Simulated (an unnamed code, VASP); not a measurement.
## One calculation of TaSi4W, two programs

```
CELL_PARAMETERS angstrom
0.00000 3.44273 3.44273
3.44273 0.00000 3.44273
3.44273 3.44273 0.00000
ATOMIC_POSITIONS crystal
Ta 0.75000 0.75000 0.75000
Si 0.37469 0.37469 0.87592
Si 0.87592 0.37469 0.37469
Si 0.37469 0.37469 0.37469
Si 0.37469 0.87592 0.37469
W 0.00000 0.00000 0.00000
```

Change from the starting cell: species swapped into the ScInNi4 type (F-43m, No. 216).

Alike in both runs: functional PBE; k mesh 4 × 4 × 4; occupations gaussian, width 0.2 eV; no spin polarisation.

The unnamed code relaxed the structure, and its values are those at the end. VASP's run is a single point on that final structure, the one shown.

|  | VASP | unnamed code |
| --- | --- | --- |
| version | VASP 6.6.1 | unnamed code |
| potentials or method | VASP PAW PBE potentials, release 64 (Ta_pv, Si, W_sv) | scalar-relativistic, plane waves, PAW |
| plane-wave cutoff (eV) | 500 | 420 |
| valence electrons in the cell | 41 | 43 |

```tsv
	VASP	unnamed code	unnamed code less VASP
gap on the k mesh at the Fermi level (eV)	none	none	-
pressure (GPa)	-0.1	-0.1	+0.02
```

A gap of «none» marks a metal or a gap that the smearing closes. VASP's potentials hold 41 valence electrons a cell and the unnamed code's 43, so a difference there can come from the potentials and not from the codes.

The k mesh is coarse, so the values compare programs but aren't converged. Neither program's run includes spin-orbit coupling.

Time and hardware:

- unnamed code: 15 s of wall time on 1 thread of an Intel Xeon at 2.7 GHz, started by `dft run input.yaml --threads 1 --pin off --max-ram 2560MiB --backend cpu --events-out ev --progress --plain --runs-dir out`.

Each time is that of a single run on a shared host, so it is rough. The unnamed code's time covers its whole relaxation, of 5 steps. The unnamed code was a development build.
